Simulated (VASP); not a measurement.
# MoS2 (P6_3/mmc) in VASP: a series of runs

MoS2 is run at these levels: r2SCAN; tasks: single point.

Everything below comes from runs of VASP 6.6.1. Logs are shortened: lines on timing, memory, paths and dates and some standing lists are left out, and cuts for length are marked.

**1. The cell of the first run**

Symmetry: P6_3/mmc, No. 194, hexagonal system. The conventional cell has a = 3.173 Å, b = 3.173 Å, c = 11.938 Å, α = 90.00°, β = 90.00°, γ = 120.00°. Within 3.2 Å of Mo (site symmetry -6m2) lie 6 S at 2.40 Å and 6 Mo at 3.17 Å. Within 3.2 Å of S (site symmetry 3m) lie 3 Mo at 2.40 Å and 7 S at 3.10 to 3.17 Å.

**2. Single point, r2SCAN (uniaxial z strain -4.0%)**

Input file POSCAR:

```
MoS2
1.0
    3.1730199293      0.0000000000      0.0000000000
   -1.5865099647      2.7479158655      0.0000000000
    0.0000000000      0.0000000000     11.9384601209
Mo S
2 4
Direct
    0.3333333333      0.6666666667      0.2500000000
    0.6666666667      0.3333333333      0.7500000000
    0.6666666667      0.3333333333      0.3797824553
    0.6666666667      0.3333333333      0.1202175447
    0.3333333333      0.6666666667      0.8797824553
    0.3333333333      0.6666666667      0.6202175447
```

Input file INCAR.step1:

```
SYSTEM = MoS2
PREC     = Accurate       ! precision mode
ENCUT    = 520            ! plane-wave cutoff, eV
ISMEAR   = 0              ! smearing method
SIGMA    = 0.01           ! smearing width, eV
LREAL    = .FALSE.        ! projectors in reciprocal space
LASPH    = .TRUE.         ! aspherical terms in the spheres
NELM     = 80             ! most SCF steps
NBANDS   = 35             ! bands
GGA      = PE             ! functional
ALGO     = Normal         ! electronic algorithm
EDIFF    = 1E-4           ! SCF threshold, eV
LWAVE    = .TRUE.         ! write WAVECAR
LCHARG   = .FALSE.        ! write CHGCAR
```

Input file INCAR.step2:

```
SYSTEM = MoS2
PREC     = Accurate       ! precision mode
ENCUT    = 520            ! plane-wave cutoff, eV
EDIFF    = 1E-7           ! SCF threshold, eV
ISMEAR   = 0              ! smearing method
SIGMA    = 0.01           ! smearing width, eV
LREAL    = .FALSE.        ! projectors in reciprocal space
LASPH    = .TRUE.         ! aspherical terms in the spheres
NELM     = 80             ! most SCF steps
ALGO     = Normal         ! electronic algorithm
ISIF     = 2              ! what is computed and relaxed
LWAVE    = .FALSE.        ! write WAVECAR
LCHARG   = .TRUE.         ! write CHGCAR
METAGGA  = R2SCAN         ! meta-GGA
LMIXTAU  = .TRUE.       
LELF     = .TRUE.         ! ELF
LVHAR    = .TRUE.       
NBANDS   = 35             ! bands
ISTART   = 1
```

Input file KPOINTS:

```
Automatic mesh
0
G
  12 12 2
  0 0 0
```

Potentials or basis: VASP PAW PBE potentials, release 64 (Mo_sv, S).

Launch:

```sh
$ cat potpaw_PBE.64/Mo_sv/POTCAR potpaw_PBE.64/S/POTCAR > POTCAR
$ cp INCAR.step1 INCAR
$ mpirun -np 1 vasp_std > vasp.out
$ cp INCAR.step2 INCAR
$ mpirun -np 1 vasp_std > vasp.out
```

OUTCAR:

```text
SYSTEM = MoS2
   PREC = Accurate
   ENCUT = 520
   EDIFF = 1E-7
   ISMEAR = 0
   LREAL = .FALSE.
   LASPH = .TRUE.
   NELM = 80
   ISIF = 2
   METAGGA = R2SCAN
   ISTART = 1

 ion  position               nearest neighbor table
   1  0.333  0.667  0.250-   3 2.40   4 2.40   3 2.40   4 2.40   3 2.40   4 2.40
   2  0.667  0.333  0.750-   5 2.40   6 2.40   5 2.40   6 2.40   5 2.40   6 2.40
   3  0.667  0.333  0.380-   1 2.40   1 2.40   1 2.40
   4  0.667  0.333  0.120-   1 2.40   1 2.40   1 2.40
   5  0.333  0.667  0.880-   2 2.40   2 2.40   2 2.40
   6  0.333  0.667  0.620-   2 2.40   2 2.40   2 2.40

  LATTYP: Found a hexagonal cell.
 ALAT       =     3.1730199293
 C/A-ratio  =     3.7624913763

  Lattice vectors:

 A1 = (   3.1730199293,   0.0000000000,   0.0000000000)
 A2 = (  -1.5865099647,   2.7479158655,   0.0000000000)
 A3 = (   0.0000000000,   0.0000000000,  11.9384601209)

Analysis of symmetry for initial positions (statically):
=====================================================================
 Subroutine PRICEL returns:
 Original cell was already a primitive cell.

 Routine SETGRP: Setting up the symmetry group for a
 hexagonal supercell.

 Subroutine GETGRP returns: Found 24 space group operations
 (whereof 12 operations were pure point group operations)
 out of a pool of 24 trial point group operations.

The static configuration has the point symmetry D_3d.
 The point group associated with its full space group is D_6h.

Analysis of symmetry for dynamics (positions and initial velocities):
=====================================================================
 Subroutine PRICEL returns:
 Original cell was already a primitive cell.

 Routine SETGRP: Setting up the symmetry group for a
 hexagonal supercell.

 Subroutine GETGRP returns: Found 24 space group operations
 (whereof 12 operations were pure point group operations)
 out of a pool of 24 trial point group operations.

The dynamic configuration has the point symmetry D_3d.
 The point group associated with its full space group is D_6h.

 Subroutine INISYM returns: Found 24 space group operations
 (whereof 12 operations are pure point group operations),
 and found     1 'primitive' translations

----------------------------------------------------------------------------------------

                                     Primitive cell

  volume of cell :     104.0937

  direct lattice vectors                    reciprocal lattice vectors
     3.173019929  0.000000000  0.000000000     0.315157176  0.181956080  0.000000000
    -1.586509965  2.747915865  0.000000000     0.000000000  0.363912161  0.000000000
     0.000000000  0.000000000 11.938460121     0.000000000  0.000000000  0.083762897

  length of vectors
     3.173019929  3.173019929 11.938460121     0.363912161  0.363912161  0.083762897

  position of ions in fractional coordinates (direct lattice)
     0.333333333  0.666666667  0.250000000
     0.666666667  0.333333333  0.750000000
     0.666666667  0.333333333  0.379782455
     0.666666667  0.333333333  0.120217545
     0.333333333  0.666666667  0.879782455
     0.333333333  0.666666667  0.620217545

  ion indices of the primitive-cell ions
   primitive index   ion index
                 1           1
                 2           2
                 3           3
                 4           4
                 5           5
                 6           6

----------------------------------------------------------------------------------------

 KPOINTS: Automatic mesh

Automatic generation of k-mesh.
 Grid dimensions read from file:
 generate k-points for:   12   12    2

 Generating k-lattice:

  Cartesian coordinates                     Fractional coordinates (reciprocal lattice)
     0.026263098  0.015163007  0.000000000     0.083333333  0.000000000  0.000000000
     0.000000000  0.030326013  0.000000000     0.000000000  0.083333333  0.000000000
     0.000000000  0.000000000  0.041881448     0.000000000  0.000000000  0.500000000

  Length of vectors
     0.030326013  0.030326013  0.041881448

  Shift w.r.t. Gamma in fractional coordinates (k-lattice)
     0.000000000  0.000000000  0.000000000

 Subroutine IBZKPT returns following result:
 ===========================================

 Found     38 irreducible k-points:

 Following reciprocal coordinates:
            Coordinates               Weight
  0.000000  0.000000  0.000000      1.000000
  0.083333 -0.000000  0.000000      6.000000
  0.166667  0.000000  0.000000      6.000000
  0.250000 -0.000000  0.000000      6.000000
  0.333333 -0.000000  0.000000      6.000000
  0.416667  0.000000  0.000000      6.000000
[... 16 lines left out ...]
  0.250000 -0.000000  0.500000      6.000000
  0.333333 -0.000000  0.500000      6.000000
 [... further k-points ...]
   k-points           NKPTS =     38   k-points in BZ     NKDIM =     38   number of bands    NBANDS=     35
   number of dos      NEDOS =    301   number of ions     NIONS =      6
   total plane-waves  NPLWV =  51840
   dimension x,y,z NGX =    24 NGY =   24 NGZ =   90
   dimension x,y,z NGXF=    48 NGYF=   48 NGZF=  180
   ions per type =               2   4
   NGX,Y,Z   is equivalent  to a cutoff of  12.57, 12.57, 12.53 a.u.
   NGXF,Y,Z  is equivalent  to a cutoff of  25.15, 25.15, 25.07 a.u.
 SYSTEM =  MoS2
   PREC   = accura    normal or accurate (medium, high low for compatibility)
   ISTART =      1    job   : 0-new  1-cont  2-samecut
   ICHARG =      0    charge: 1-file 2-atom 10-const
   ISPIN  =      1    spin polarized calculation?
   LNONCOLLINEAR =      F non collinear calculations
   LSORBIT =      F    spin-orbit coupling
   LASPH  =      T    aspherical Exc in radial PAW
   ENCUT  =  520.0 eV  38.22 Ry    6.18 a.u.   5.90  5.90 22.20*2*pi/ulx,y,z
   NELM   =     80;   NELMIN=  2; NELMDL=  0     # of ELM steps
   EDIFF  = 0.1E-06   stopping-criterion for ELM
   LREAL  =      F    real-space projection
   EDIFFG = 0.1E-05   stopping-criterion for IOM
   NSW    =      0    number of steps for IOM
   IBRION =     -1    ionic relax: 0-MD 1-quasi-New 2-CG
   NFREE  =      0    steps in history (QN), initial steepest desc. (CG)
   ISIF   =      2    stress and relaxation
   ISYM   =      2    0-nonsym 1-usesym 2-fastsym
   POTIM  = 0.5000    time-step for ionic-motion
   TEBEG  =    0.0;   TEEND  =   0.0 temperature during run
   PSTRESS=    0.0 pullay stress
   NELECT =      52.0000    total number of electrons
   NUPDOWN=      -1.0000    fix difference up-down
   EMIN   =  10.00;   EMAX   =-10.00  energy-range for DOS
   EFERMI =   0.00;   METHOD = LEGACY
   ISMEAR =     0;   SIGMA  =   0.01  broadening in eV -4-tet -1-fermi 0-gaus
   EFERMI_NEDOS =   21; number of points for ismear=-14 and -15
   IALGO  =     38    algorithm
   IMIX   =      4    mixing-type and parameters
     AMIX     =   0.40;   BMIX     =  1.00
     AMIX_MAG =   1.60;   BMIX_MAG =  1.00
  volume/ion in A,a.u.               =      17.35       117.08
  Fermi-wavevector in a.u.,A,eV,Ry     =   1.298976  2.454709 22.957633  1.687338
  Thomas-Fermi vector in A             =   2.430270
   LORBIT       =      0    0 simple, 1 ext, 2 COOP (PROOUT), +10 PAW based schemes
   METAGGA = R2SCAN    functional components
   LHFCALC =     F    Hartree Fock is set to
   AEXX    =    0.0000 exact exchange contribution
   IVDW    =     0    specifies the selected vdW correction
   LEPSILON=     F    determine dielectric tensor
   LRPA    =     F    only Hartree local field effects (RPA)
 non-spin polarized calculation
 Gauss-broadening in eV      SIGMA  =   0.01
  energy-cutoff  :      520.00
  volume of cell :      104.09
 maximum number of plane-waves:      2832
 NGX is ok and might be reduce to    24

 number of electron      52.0000001 magnetization

 Free energy of the ion-electron system (eV)
  ---------------------------------------------------
  ext. energy  EPLUGINS =         0.00000000
  ---------------------------------------------------
  free energy    TOTEN  =       -89.98459661 eV

  energy without entropy =      -89.98459661  energy(sigma->0) =      -89.98459661

 E-fermi :   8.1193     XC(G=0): -11.7039

 val. band max:        7.9533349637   @ k =   0.0000   0.0000   0.0000
 cond. band min:       8.7828495908   @ k =   0.1667   0.1667   0.0000
 fundamental gap:      0.8295146270
 Fermi energy:         8.1193156902

 k-point     1 :       0.0000    0.0000    0.0000
  band No.  band energies     occupation
      1     -55.7094      2.00000
      2     -55.7094      2.00000
      3     -29.1313      2.00000
      4     -29.1311      2.00000
      5     -28.9126      2.00000
      6     -28.9126      2.00000
[... 27 lines left out ...]
     34      10.4069      0.00000
     35      13.8588      0.00000

 k-point     2 :       0.0833   -0.0000    0.0000
  band No.  band energies     occupation
      1     -55.7065      2.00000
      2     -55.7065      2.00000
      3     -29.1255      2.00000
      4     -29.1254      2.00000
      5     -28.9411      2.00000
      6     -28.9411      2.00000
[... 27 lines left out ...]
     34      10.2991      0.00000
     35      14.3845      0.00000

 k-point     3 :       0.1667    0.0000    0.0000
  band No.  band energies     occupation
      1     -55.6986      2.00000
      2     -55.6986      2.00000
      3     -29.1097      2.00000
      4     -29.1096      2.00000
      5     -29.0186      2.00000
      6     -29.0186      2.00000
[... 27 lines left out ...]
     34      10.7415      0.00000
     35      15.4303      0.00000
[... 723 lines left out ...]
 k-point    23 :       0.2500   -0.0000    0.5000
  band No.  band energies     occupation
      1     -55.6877      2.00000
      2     -55.6877      2.00000
      3     -29.1229      2.00000
      4     -29.1229      2.00000
      5     -29.0881      2.00000
      6     -29.0881      2.00000
[... 27 lines left out ...]
     34      11.1165      0.00000
     35      15.6970      0.00000

 k-point    24 :       0.3333   -0.0000    0.5000
  band No.  band energies     occupation
      1     -55.6768      2.00000
      2     -55.6768      2.00000
      3     -29.2257      2.00000
      4     -29.2257      2.00000
      5     -29.0664      2.00000
      6     -29.0664      2.00000
[... 27 lines left out ...]
     34      11.4403      0.00000
     35      14.8874      0.00000

 [... further k-points ...]
[... 5 lines left out ...]
  --------------------------------------------------------------------------------------
  -------------------------------------------------------------------------------------
  Total        1.2712146      1.2712146      2.5789278     -0.0000000      0.0000000      0.0000000
  in kB       19.5661290     19.5661290     39.6940332     -0.0000000      0.0000000      0.0000000
  external PRESSURE =      26.2754304 kB  Pullay stress =       0.0000000 kB

 VOLUME and BASIS-vectors are now :
 -----------------------------------------------------------------------------
  energy-cutoff  :      520.00
  volume of cell :      104.09
      direct lattice vectors                 reciprocal lattice vectors
     3.173019929  0.000000000  0.000000000     0.315157176  0.181956080  0.000000000
    -1.586509965  2.747915865  0.000000000     0.000000000  0.363912161  0.000000000
     0.000000000  0.000000000 11.938460121     0.000000000  0.000000000  0.083762897

 POSITION                                       TOTAL-FORCE (eV/Angst)
 -----------------------------------------------------------------------------------
     -0.00000      1.83194      2.98462         0.000000      0.000000     -0.000000
      1.58651      0.91597      8.95385        -0.000000      0.000000     -0.000000
      1.58651      0.91597      4.53402        -0.000000     -0.000000     -0.053553
      1.58651      0.91597      1.43521         0.000000     -0.000000      0.053553
     -0.00000      1.83194     10.50325         0.000000     -0.000000     -0.053553
     -0.00000      1.83194      7.40444         0.000000     -0.000000      0.053553
 -----------------------------------------------------------------------------------
    total drift:                               -0.000000      0.000000     -0.000000

  FREE ENERGIE OF THE ION-ELECTRON SYSTEM (eV)
  ---------------------------------------------------
  free  energy   TOTEN  =       -89.9845966076 eV

  energy  without entropy=      -89.9845966076  energy(sigma->0) =      -89.98459661
```

It took 6.5 min on 1 thread of AMD EPYC 7R13, shared host; peak memory 0.29 GiB.

What came out:

```yaml
Free_energy: -89.9846 eV
Pressure: 2.6 GPa
Largest_force: 0.054 eV/Å
Band_gap_on_the_k_mesh: 0.83 eV (least direct gap 1.71 eV)
```

Forces in eV/Å, atoms in the order of the input:
```
Mo   0.000  0.000  0.000
Mo   0.000  0.000  0.000
S    0.000  0.000 -0.054
S    0.000  0.000  0.054
S    0.000  0.000 -0.054
S    0.000  0.000  0.054
```

Stress tensor (GPa, compression positive):
```
1.96 0.00 0.00
0.00 1.96 0.00
0.00 0.00 3.97
```

Levels at points of the mesh, in eV from the valence-band top:
| k point | band 24 | band 25 | band 26 | band 27 | band 28 | band 29 |
| --- | --- | --- | --- | --- | --- | --- |
| (0.00, 0.00, 0.00) | -1.30 | -1.16 | 0.00 | 2.05 | 2.05 | 2.08 |
| (0.50, 0.00, 0.00) | -1.88 | -1.67 | -1.47 | 1.50 | 1.57 | 1.92 |
| (0.00, 0.00, 0.50) | -2.55 | -0.27 | -0.27 | 2.05 | 2.05 | 2.05 |
| (0.50, 0.00, 0.50) | -2.02 | -1.55 | -1.55 | 1.53 | 1.53 | 2.08 |

Caveat: the cell differs from its parent crystal (uniaxial z strain -4.0%); the PAW data sets were made with another functional, which shifts forces and pressure a little.

**3. Single point, r2SCAN (uniaxial z strain -3.0%)**

Input file POSCAR:

```
MoS2
1.0
    3.1730199293      0.0000000000      0.0000000000
   -1.5865099647      2.7479158655      0.0000000000
    0.0000000000      0.0000000000     12.0628190804
Mo S
2 4
Direct
    0.3333333333      0.6666666667      0.2500000000
    0.6666666667      0.3333333333      0.7500000000
    0.6666666667      0.3333333333      0.3786099246
    0.6666666667      0.3333333333      0.1213900754
    0.3333333333      0.6666666667      0.8786099246
    0.3333333333      0.6666666667      0.6213900754
```

Input file INCAR.step1:

```
ALGO = Normal
EDIFF = 1E-4
ENCUT = 520
GGA = PE
ISMEAR = 0
LASPH = True
LCHARG = False
LREAL = False
LWAVE = True
NBANDS = 35
NELM = 60
PREC = Accurate
SIGMA = 0.01
```

Input file INCAR.step2:

```
ALGO = Normal
EDIFF = 1E-7
ENCUT = 520
ISIF = 2
ISMEAR = 0
ISTART = 1
LASPH = True
LCHARG = False
LMIXTAU = True
LREAL = False
LWAVE = False
METAGGA = R2SCAN
NBANDS = 35
NELM = 60
PREC = Accurate
SIGMA = 0.01
```

Input file KPOINTS:

```
k-points
0
Gamma
  12 12 2
```

Potentials or basis: VASP PAW PBE potentials, release 64 (Mo_sv, S).

Launch:

```sh
$ cat potpaw_PBE.64/Mo_sv/POTCAR potpaw_PBE.64/S/POTCAR > POTCAR
$ cp INCAR.step1 INCAR
$ mpirun -np 1 vasp_std > vasp.out
$ cp INCAR.step2 INCAR
$ mpirun -np 1 vasp_std > vasp.out
```

Run time: 6.7 min. Hardware: 1 thread of AMD EPYC 7R13, shared host; peak memory 0.3 GiB.

It converged, with:

```yaml
Free_energy: -90.0116 eV
Pressure: 2.2 GPa
Largest_force: 0.053 eV/Å
Band_gap_on_the_k_mesh: 0.89 eV (least direct gap 1.72 eV)
```

Forces in eV/Å, atoms in the order of the input:
```
Mo   0.000  0.000  0.000
Mo   0.000  0.000  0.000
S    0.000  0.000 -0.053
S    0.000  0.000  0.053
S    0.000  0.000 -0.053
S    0.000  0.000  0.053
```

Stress tensor (GPa, compression positive):
```
1.75 0.00 0.00
0.00 1.75 0.00
0.00 0.00 3.04
```

Levels at points of the mesh, in eV from the valence-band top:
```tsv
k point	band 22	band 23	band 24	band 25	band 26	band 27	band 28	band 29	band 30	band 31
(0.00, 0.00, 0.00)	-2.46	-2.46	-1.25	-1.22	0.00	2.10	2.10	2.14	2.14	2.26
(0.50, 0.00, 0.00)	-2.71	-2.08	-1.83	-1.61	-1.43	1.55	1.61	1.98	2.26	3.02
(0.00, 0.00, 0.50)	-2.49	-2.49	-2.49	-0.28	-0.28	2.11	2.11	2.11	2.11	2.39
(0.50, 0.00, 0.50)	-2.89	-1.96	-1.96	-1.50	-1.50	1.58	1.58	2.13	2.13	3.42
```

Caveat: the cell differs from its parent crystal (uniaxial z strain -3.0%); the PAW data sets were made with another functional, which shifts forces and pressure a little.
